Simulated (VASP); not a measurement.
Here is a VASP 6.6.1 calculation.

Contents of INCAR:

```
SYSTEM = CsI
PREC = Accurate ; ENCUT = 500
EDIFF = 1E-6 ; ISMEAR = -1
SIGMA = 0.02 ; LREAL = .FALSE.
LASPH = .TRUE. ; NELM = 120
ALGO = Normal ; ISIF = 2
LWAVE = .FALSE. ; LCHARG = .FALSE.
GGA = PE ; NBANDS = 24
GGA_COMPAT = .FALSE.
```

KPOINTS

```
Automatic mesh
0
G
  6 6 4
  0 0 0
```

File POSCAR:

```
CsI
1.0
    5.3636200166      0.0000000000      0.0000000000
   -2.6818100083      4.6450311906      0.0000000000
    0.0000000000      0.0000000000      9.4547854576
Cs I
2 2
Direct
    0.0000000000      0.0000000000      0.0000000000
    0.0000000000      0.0000000000      0.5000000000
    0.3333333333      0.6666666667      0.2500000000
    0.6666666667      0.3333333333      0.7500000000
```

Potentials or basis: VASP PAW PBE potentials, release 64 (Cs_sv, I).

Launch:

```console
$ cat potpaw_PBE.64/Cs_sv/POTCAR potpaw_PBE.64/I/POTCAR > POTCAR
$ mpirun -np 1 vasp_std > vasp.out
```

Task: Predict the pressure.

Result: 0.3 GPa.

Task: Predict the band gap on the k mesh.

Result: 3.87 eV.

Caveat: spin-orbit coupling is left out, which moves the levels of the heavy elements. A k mesh can miss the band edges.

The PBE single point behind this (4 atoms in its input) took 74 s of wall time on one MPI rank of AMD EPYC 9R45 (Zen 5). The host was shared with other jobs.
